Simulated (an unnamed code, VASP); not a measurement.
**Co in VASP and in the unnamed code**

```xyz
2
Lattice="2.5404 0.0000 0.0000 -1.2702 2.2000 0.0000 0.0000 0.0000 4.1235" Properties=species:S:1:pos:R:3 pbc="T T T"
Co    0.0000    1.4667    1.0309
Co    1.2702    0.7333    3.0926
```

Change from the starting cell: volume scaled by 1.04, LAPW.

Alike in both runs: task single point; functional PBE; k mesh 15 × 15 × 8; occupations fermi-dirac, width 0.08 eV; collinear spin.

|  | VASP | unnamed code |
| --- | --- | --- |
| version | VASP 6.6.1 | unnamed code |
| potentials or method | VASP PAW PBE potentials, release 64 (Co), cutoff 520 eV | all-electron LAPW, scalar-relativistic |

```csv
,VASP,unnamed code,unnamed code less VASP
pressure (GPa),-11.3,-11.0,+0.30
"traceless stress, the component that is largest in VASP (GPa)",-0.31,-0.18,+0.128
net moment per atom (μB),1.65,1.65,+0.005
size of the moment on the site where the two differ most (μB),1.68,1.71,+0.032
```

Site moments also hang on the region over which each program counts them. The unnamed code ran all-electron here, and VASP with PAW potentials.

Cost of the runs:

|  | VASP | unnamed code |
| --- | --- | --- |
| wall time | not given | 60 s |
| run on | 1 core | 1 thread |
| processor | virtual AMD Turin | Intel Xeon Platinum 8275CL (Skylake/Cascade Lake) |
| launch command | `mpirun -np 1 vasp_std > vasp.out` | `dft run input.yaml --threads 1 --pin off --max-ram 3072MiB --backend cpu --events-out ev --progress --plain --runs-dir out` |

Each run was timed once on a shared host, so it is rough. A run may also have computed things that aren't shown. The unnamed code was a development build.
